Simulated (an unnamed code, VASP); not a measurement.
# Two plane-wave programs on Te2Mo

POSCAR

```
Te2Mo
1.0
    3.4545203246      0.0000000000      0.0000000000
   -1.7272601623      3.0842292361      0.0000000000
    0.0000000000      0.0000000000     31.5341825584
Mo Te
1 2
Direct
    0.3347759184      0.6695518368      0.2854045759
    0.6659453741      0.3318907483      0.3427523464
    0.6659453741      0.3318907483      0.2280568054
```

Contents of INCAR.step1:

```
SYSTEM = Te2Mo
ALGO     = Normal         ! electronic algorithm
DIPOL    = 0.5 0.5 0.285
EDIFF    = 1E-4           ! SCF threshold, eV
ENCUT    = 520            ! plane-wave cutoff, eV
GGA      = PE             ! functional
IDIPOL   = 3            
ISMEAR   = 0              ! smearing method
LASPH    = .True.         ! aspherical terms in the spheres
LCHARG   = .False.        ! write CHGCAR
LDIPOL   = .True.       
LREAL    = .False.        ! projectors in reciprocal space
LWAVE    = .True.         ! write WAVECAR
NBANDS   = 20             ! bands
NELM     = 80             ! most SCF steps
PREC     = Accurate       ! precision mode
SIGMA    = 0.01           ! smearing width, eV
```

INCAR.step2

```
SYSTEM = Te2Mo
ALGO     = Normal         ! electronic algorithm
DIPOL    = 0.5 0.5 0.285
EDIFF    = 1E-6           ! SCF threshold, eV
ENCUT    = 520            ! plane-wave cutoff, eV
IDIPOL   = 3            
ISIF     = 2              ! what is computed and relaxed
ISMEAR   = 0              ! smearing method
ISTART   = 1            
LASPH    = .True.         ! aspherical terms in the spheres
LCHARG   = .True.         ! write CHGCAR
LDIPOL   = .True.       
LELF     = .True.         ! ELF
LMIXTAU  = .True.       
LREAL    = .False.        ! projectors in reciprocal space
LVACPOTAV= .True.       
LVHAR    = .True.       
LWAVE    = .False.        ! write WAVECAR
METAGGA  = R2SCAN         ! meta-GGA
NBANDS   = 20             ! bands
NELM     = 80             ! most SCF steps
PREC     = Accurate       ! precision mode
SIGMA    = 0.01           ! smearing width, eV
```

KPOINTS

```
k-points
0
Gamma
  12 12 1
  0 0 0
```

Input for the unnamed code:

```yaml
crystal:
  lattice:
    - [3.4545203246, 0.0, 0.0]
    - [-1.7272601623, 3.0842292361, 0.0]
    - [0.0, 0.0, 31.5341825584]
  atoms:
    - { symbol: Mo, position: [0.3347759184, 0.6695518368, 0.2854045759] }
    - { symbol: Te, position: [0.6659453741, 0.3318907483, 0.3427523464] }
    - { symbol: Te, position: [0.6659453741, 0.3318907483, 0.2280568054] }
  periodic: [true, true, false]
kpoints:
  mp_grid: { grid: [12, 12, 1] }
  band_path:
    path:
      - [0.0, 0.0, 0.0]
      - [0.5, 0.0, 0.0]
      - [0.3333333333, 0.3333333333, 0.0]
      - [0.325521, 0.335937, 0.0]
      - [0.322917, 0.338542, 0.0]
    npoints: 1
hamiltonian:
  xc: r2scan
scf:
  occupations: { method: fixed }
  n_extra_bands: 4
output:
  forces: true
  stress: true
  eigenvalues: true
```

Change from the starting cell: uniaxial_x strain -3.0%.

Alike in both runs: task single point; functional r2SCAN; k mesh 12 × 12 × 1; no spin polarisation.

```csv
,VASP,unnamed code
version,VASP 6.6.1,unnamed code
potentials or method,"VASP PAW PBE potentials, release 64 (Mo_sv, Te)","plane waves, PAW"
plane-wave cutoff (eV),520,500
occupations,"gaussian, width 0.01 eV",fixed
valence electrons in the cell,26,46
```

|  | VASP | unnamed code | unnamed code less VASP |
| --- | --- | --- | --- |
| gap on the k mesh at the Fermi level (eV) | 1.25 | 1.25 | -0.002 |
| rms of the force components (eV/Å) | 0.012 | 0.000 | -0.0122 |

VASP's potentials were made for PBE, not for r2SCAN. Atom by atom the forces differ by 0.012 eV/Å (rms over components). VASP's potentials hold 26 valence electrons a cell and the unnamed code's 46, so a difference there can come from the potentials and not from the codes.

Spin-orbit coupling is off throughout.

Run times:

- unnamed code: 33 s of wall time on 2 threads of an AMD EPYC 7R13 (Zen 3), started by `dft run input.yaml --threads 2 --pin off --max-ram 18432MiB --backend cpu --events-out ev --progress --plain --runs-dir out`.

Each run was timed once on a shared host, so it is rough. A run may also have computed things that aren't shown. The unnamed code was a development build. These times show the scale of the cost.
